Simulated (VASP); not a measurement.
Wanted: the native input for a VASP 6.6.1 run.

```yaml
Task: single point
Functional: LDA
Potentials_or_basis: VASP PAW LDA potentials, release 64 (Ni)
Cutoff: 600 eV
k_mesh: 15 × 15 × 15
Occupations: fermi-dirac, width 0.1 eV
Spin: no spin polarisation
Dipole_correction: no
Further_INCAR_settings: ALGO = Normal; EDIFF = 1e-06; NBANDS = 11
```

The structure of Ni lies in POSCAR:

```
Ni
1.0
    0.0000000000      1.7725500000      1.7725500000
    1.7725500000      0.0000000000      1.7725500000
    1.7725500000      1.7725500000      0.0000000000
Ni
1
Direct
    0.0000000000      0.0000000000      0.0000000000
```

The input as run:

INCAR

```
PREC = Accurate ; ENCUT = 600
EDIFF = 1E-6 ; ISMEAR = -1
SIGMA = 0.1 ; LREAL = False
LASPH = True ; NELM = 120
ALGO = Normal ; ISIF = 2
LWAVE = False ; LCHARG = True
GGA = CA ; LELF = True
LVHAR = True ; NBANDS = 11
GGA_COMPAT = False
```

KPOINTS

```
regular mesh
0
Gamma
  15 15 15
```

Potentials or basis: VASP PAW LDA potentials, release 64 (Ni).

The run is started by

```bash
$ cat potpaw_LDA.64/Ni/POTCAR > POTCAR
$ mpirun -np 1 vasp_std > vasp.out
```

It gave:

```yaml
Pressure: -21.0 GPa
Band_gap_on_the_k_mesh: zero (band 5 reaches 8.68 eV, above the bottom of band 6 at 7.78 eV)
```

Caveat: the run has no spin polarisation.

It took 14 s on 1 thread of Intel(R) Xeon(R) Platinum 8488C (Sapphire Rapids), with other jobs on the host, peak memory 0.13 GiB.
